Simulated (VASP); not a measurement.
Set up this calculation in VASP 6.6.1, as the native input.

```yaml
Task: single point
Functional: PBE
Potentials_or_basis: VASP PAW PBE potentials, release 64 (Te, W_sv, Cl)
Cutoff: 520 eV
k_mesh: 4 × 4 × 2
Occupations: gaussian, width 0.1 eV
Spin: no spin polarisation
Dipole_correction: no
Further_INCAR_settings: ALGO = Normal; EDIFF = 1e-06; NBANDS = 32
```

The structure of Te3WCl2 lies in POSCAR:

```
Te3WCl2
1.0
    5.7747929569      0.0000000000      0.0000000000
    0.0000000000      5.7747929569      0.0000000000
    0.0000000000      0.0000000000      8.3199611187
Te W Cl
3 1 2
Direct
    0.5000000000      0.0000000000      0.5000000000
    0.0000000000      0.5000000000      0.5000000000
    0.5000000000      0.5000000000      0.5000000000
    0.0000000000      0.0000000000      0.5000000000
    0.0000000000      0.0000000000      0.7752500698
    0.0000000000      0.0000000000      0.2247499302
```

The cell was generated, and may not be a known phase.

The input as run:

INCAR

```
PREC = Accurate ; ENCUT = 520
EDIFF = 1E-6 ; ISMEAR = 0
SIGMA = 0.1 ; LREAL = F
LASPH = T ; NELM = 80
ALGO = Normal ; ISIF = 2
LWAVE = F ; LCHARG = F
GGA = PE ; NBANDS = 32
```

KPOINTS

```
Automatic mesh
0
Gamma
  4 4 2
```

Potentials or basis: VASP PAW PBE potentials, release 64 (Te, W_sv, Cl).

The run is started by

```bash
$ cat potpaw_PBE.64/Te/POTCAR potpaw_PBE.64/W_sv/POTCAR potpaw_PBE.64/Cl/POTCAR > POTCAR
$ mpirun -np 1 vasp_std > vasp.out
```

Results of the run:

```
Pressure               : 0.3 GPa
Largest force          : 0.007 eV/Å
Band gap on the k mesh : zero (bands 23 and 24 overlap by 0.78 eV)
```

Caveat: the k points lie up to 0.38 Å⁻¹ apart, too coarse for converged energies and pressures of a metal; spin-orbit coupling is left out, which moves the levels of the heavy elements; this functional lacks dispersion, which binds layers or chains, so the pressure and a relaxed spacing across them are unreliable.

It took 79 s on 1 thread of Intel(R) Xeon(R) 6975P-C (Granite Rapids) (shared host), peak memory 0.43 GiB.
